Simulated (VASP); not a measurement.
Crystal: P.

```
CELL_PARAMETERS angstrom
3.56527 0.00000 0.00000
0.00000 3.56527 0.00000
0.00000 0.00000 3.88031
ATOMIC_POSITIONS crystal
P 0.00000 0.50000 0.50000
P 0.50000 0.00000 0.50000
P 0.50000 0.50000 0.00000
```

The cell was generated, and may not be a known phase.

- Program: VASP 6.6.1
- Task: relaxation of cell and atoms
- Functional: PBE
- Potentials or basis: VASP PAW PBE potentials, release 64 (P)
- Cutoff: 600 eV
- k mesh: 14 × 14 × 12
- Occupations: gaussian, width 0.1 eV
- Spin: no spin polarisation

At the start: pressure -1.3 GPa; volume 16.44 Å³/atom.

Problem. How do energy, volume and symmetry change on relaxing?

Solution. Over 6 steps the energy falls by 14.4 meV/atom and the volume is 16.17 Å³/atom (-1.6 %); space group P4/mmm (No. 123, to 0.1 Å) before, Pm-3m (No. 221, to 0.1 Å).

The path:
| step | energy change (eV) | largest force (eV/Å) | pressure (GPa) | volume (Å³) |
| --- | --- | --- | --- | --- |
| 1 | 0.0000 | 0.0000 | -1.26 | 49.32 |
| 2 | -0.0205 | 0.0000 | 0.23 | 48.40 |
| 3 | -0.0273 | 0.0000 | 1.65 | 47.61 |
| 4 | -0.0411 | 0.0000 | 0.52 | 48.20 |
| 5 | -0.0431 | 0.0000 | -0.09 | 48.54 |
| 6 | -0.0431 | 0.0000 | -0.03 | 48.51 |

Final structure:
```
CELL_PARAMETERS angstrom
3.64240 0.00000 0.00000
0.00000 3.64240 0.00000
0.00000 0.00000 3.65644
ATOMIC_POSITIONS crystal
P 0.00000 0.50000 0.50000
P 0.50000 0.00000 0.50000
P 0.50000 0.50000 0.00000
```

Caveat: an odd number of electrons without spin polarisation forces a metal; a magnetic or distorted state may lie lower.

Time and hardware: the PBE cell relaxation behind this (3 atoms in its input) took 10 min of wall time on one MPI rank of Intel Xeon 8259CL. Launch command: `mpirun -np 1 vasp_std > vasp.out`. The host was shared with other jobs.
